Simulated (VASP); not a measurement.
Here is a VASP 6.6.1 calculation.

File INCAR:

```
ALGO     = Normal         # electronic algorithm
EDIFF    = 1E-7           # SCF threshold, eV
ENCUT    = 520            # plane-wave cutoff, eV
GGA      = PE             # functional
ISIF     = 2              # what is computed and relaxed
ISMEAR   = -1             # smearing method
LASPH    = T              # aspherical terms in the spheres
LCHARG   = T              # write CHGCAR
LELF     = T              # ELF
LREAL    = F              # projectors in reciprocal space
LVHAR    = T            
LWAVE    = F              # write WAVECAR
NBANDS   = 13             # bands
NELM     = 60             # most SCF steps
PREC     = Accurate       # precision mode
SIGMA    = 0.06122561905347299 # smearing width, eV
```

Contents of KPOINTS:

```
k-points
0
Gamma
  39 39 39
```

Contents of POSCAR:

```
Sn
1.0
    0.0000000000      2.4240107716      2.4240107716
    2.4240107716      0.0000000000      2.4240107716
    2.4240107716      2.4240107716      0.0000000000
Sn
1
Direct
    0.0000000000      0.0000000000      0.0000000000
```

Potentials or basis: VASP PAW PBE potentials, release 64 (Sn_d).

Command:

```console
$ cat potpaw_PBE.64/Sn_d/POTCAR > POTCAR
$ mpirun -np 1 vasp_std > vasp.out
```

Question: Estimate the pressure.

Answer: -0.8 GPa.

Question: Estimate the band gap on the k mesh.

Answer: Zero (bands 7 and 8 overlap by 9.20 eV).

Caveat: spin-orbit coupling is left out, which moves the levels of the heavy elements.

Time and hardware: the PBE single point behind this took 7.8 min of wall time on one MPI rank of virtual AMD Turin. The host was shared, so the time is rough.
